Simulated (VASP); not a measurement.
Wanted: the native input for a VASP 6.6.1 run.

```
Task                   : single point
Functional             : LDA
Potentials or basis    : VASP PAW LDA potentials, release 64 (H, Si, Al, Cl)
Cutoff                 : 400 eV
k mesh                 : 2 × 2 × 1
Occupations            : gaussian, width 0.05 eV
Spin                   : collinear spin
Starting moments       : [0.0, 0.0, 0.0, 0.0, 0.0, 0.0, 0.0, 0.0, 0.0, 0.0, 0.0, 0.0, 0.0, 0.0, 0.0, 0.0, 0.0, 0.0, 0.0, 0.22, 0.0, 0.0, 0.0, 0.0, 0.0, 0.0, 0.0] μB
Dipole correction      : no
Further INCAR settings : ALGO = Normal; EDIFF = 1e-06; NBANDS = 70; NELMDL = -8
```

The structure of AlSi16H7Cl3 lies in POSCAR:

```
AlSi16H7Cl3
1.0
    7.6791800000      0.0000000000      0.0000000000
    3.8395900000      6.6503650000      0.0000000000
    0.0000000000      0.0000000000     17.8687650000
H Si Al Cl
7 16 1 3
Direct
    0.1666666792      0.1666666416      0.0559635767
    0.6666666792      0.1666666416      0.0559635767
    0.1666666416      0.6666667168      0.0559635767
    0.6666666416      0.6666667168      0.0559635767
    0.4966230896     -0.0060858314      0.4389223318
    0.0108850464      0.4986664642      0.4389988900
    0.4844495960      0.5209252424      0.4309985609
    0.1666666792      0.1666666416      0.1399088857
    0.6666666792      0.1666666416      0.1399088857
    0.1666666416      0.6666667168      0.1399088857
    0.6666666416      0.6666667168      0.1399088857
   -0.1668536183      0.3344099158      0.1802997017
    0.3339919985      0.3328700004      0.1807536783
   -0.1669814101      0.8329239072      0.1809004707
    0.3342786365      0.8327176027      0.1798972117
   -0.1568102219      0.3325513712      0.3103486447
    0.3352372650      0.3278844094      0.3112784236
   -0.1655305862      0.8312372328      0.3109770037
    0.3354803522      0.8358723168      0.3096670083
    0.0022806255     -0.0018367413      0.3424557321
    0.5036701938     -0.0033175623      0.3549907338
    0.0056318071      0.5010061854      0.3550531892
    0.5047904431      0.4974000675      0.3444008022
    0.6283155801      0.3801753738      0.5109554018
    0.8690450109      0.0853213320      0.4894210092
    0.7223802196      0.5832112974      0.5396709845
    0.3831583703      0.3728093120      0.5558208975
```

One way to write it, as run:

INCAR

```
ALGO = Normal ; EDIFF = 1E-6
ENCUT = 400 ; GGA = CA
GGA_COMPAT = F ; ISIF = 2
ISMEAR = 0 ; ISPIN = 2
LASPH = T ; LCHARG = F
LORBIT = 11 ; LREAL = F
LWAVE = F ; MAGMOM = 0 0 0 0 0 0 0 0 0 0 0 0 0 0 0 0 0 0 0 0.22 0 0 0 0 0 0 0
NBANDS = 70 ; NELM = 200
NELMDL = -8 ; PREC = Accurate
SIGMA = 0.05
```

KPOINTS

```
k-points
0
Gamma
  2 2 1
```

Potentials or basis: VASP PAW LDA potentials, release 64 (H, Si, Al, Cl).

Launch:

```sh
$ cat potpaw_LDA.64/H/POTCAR potpaw_LDA.64/Si/POTCAR potpaw_LDA.64/Al/POTCAR potpaw_LDA.64/Cl/POTCAR > POTCAR
$ mpirun -np 1 vasp_std > vasp.out
```

It gave:

| Quantity | Value |
| --- | --- |
| Largest force | 0.264 eV/Å |
| Net moment | 0.56 μB per cell |
| Site moments | H +0.00, -0.00 (each value once); Si -0.00, +0.00, +0.02, +0.01, +0.12 (each value once); Al +0.00; Cl +0.03, +0.00 (each value once) μB |
| Valence electrons inside the program's atomic spheres | H 0.55, 0.56, 0.59 (each value once); Si 1.74, 1.75, 1.73, 1.69, 1.71 (each value once); Al 0.77; Cl 5.12, 5.13 (each value once) |

Caveat: the k points lie up to 0.47 Å⁻¹ apart.

It took 57 min on 1 thread of Intel Xeon 8259CL (shared host), peak memory 0.69 GiB.
